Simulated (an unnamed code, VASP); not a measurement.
NaTaO: VASP beside the unnamed code

Contents of INCAR:

```
SYSTEM = NaTaO
PREC = Accurate ; ENCUT = 600
EDIFF = 1E-7 ; ISMEAR = 0
SIGMA = 0.2 ; LREAL = .FALSE.
LASPH = .TRUE. ; NELM = 120
ALGO = Normal ; ISIF = 3
LWAVE = .FALSE. ; LCHARG = .FALSE.
GGA = PE ; IBRION = 2
NSW = 36 ; EDIFFG = -0.08
GGA_COMPAT = .FALSE. ; NELMIN = 4
```

Contents of KPOINTS:

```
regular mesh
0
G
  5 5 5
  0 0 0
```

The input POSCAR:

```
NaTaO
1.0
    4.1742974300      0.0000000000      0.0000000000
   -2.0871487200      3.6150476200      0.0000000000
    0.0000000000      0.0000000000      3.7719703300
Na Ta O
1 1 1
Direct
    0.3333333300      0.6666666700      0.5000000000
    0.0000000000      0.0000000000      0.5000000000
    0.0000000000      0.0000000000      0.0000000000
```

Input for the unnamed code:

```yaml
crystal:
  lattice:
    - [4.17429743, 0.0, 0.0]
    - [-2.08714872, 3.61504762, 0.0]
    - [0.0, 0.0, 3.77197033]
  atoms:
    - { symbol: Na, position: [0.33333333, 0.66666667, 0.5] }
    - { symbol: Ta, position: [0.0, 0.0, 0.5] }
    - { symbol: O, position: [0.0, 0.0, 0.0] }
basis:
  ecutwfc: 420
kpoints:
  mp_grid: { grid: [5, 5, 5] }
hamiltonian:
  xc: pbe
scf:
  occupations: { method: gaussian, width: 0.2 }
  lower_state_search: "off"
output:
  forces: true
  stress: true
  eigenvalues: true
relax:
  adjacent_minimum: "off"
  f_tol: 0.08
  max_steps: 16
  cell: { stress_tol: 0.8 }
```

Alike in both runs: task relaxation of cell and atoms; functional PBE; k mesh 5 × 5 × 5; occupations gaussian, width 0.2 eV; no spin polarisation.

|  | VASP | unnamed code |
| --- | --- | --- |
| version | VASP 6.6.1 | unnamed code |
| potentials or method | VASP PAW PBE potentials, release 64 (Na_pv, Ta_pv, O), cutoff 600 eV | scalar-relativistic, plane waves, PAW |
| valence electrons in the cell | 24 | 28 |

VASP gave:

```
gap on the k mesh at the Fermi level, each at its own relaxed structure (eV) : none
relaxed volume (Å³/atom)                                                     : 32.03
relaxed cell length with the largest relative difference (Å)                 : 5.367
```

Question: Estimate the unnamed code's values.

Answer: gap on the k mesh at the Fermi level, each at its own relaxed structure (eV): none; relaxed volume (Å³/atom): 33.55; relaxed cell length with the largest relative difference (Å): 5.493.

A gap of «none» marks a metal or a gap that the smearing closes. VASP's potentials hold 24 valence electrons a cell and the unnamed code's 28, so a difference there can come from the potentials and not from the codes.

Spin-orbit coupling is off throughout. Noted on VASP's run: the volume moved by over 15 %.

How long it took:

|  | VASP | unnamed code |
| --- | --- | --- |
| wall time | not given | 29 s |
| run on | 1 core | 1 thread |
| processor | Intel Xeon 6975P-C | Arm Neoverse V1 |
| launch command | `mpirun -np 1 vasp_std > vasp.out` | `dft run input.yaml --threads 1 --pin off --max-ram 2560MiB --backend cpu --events-out ev --progress --plain --runs-dir out` |

Each run was timed once on a shared host, so it is rough. The unnamed code's time covers its whole relaxation, of 10 steps. The unnamed code was a development build. These times show the scale of the cost.
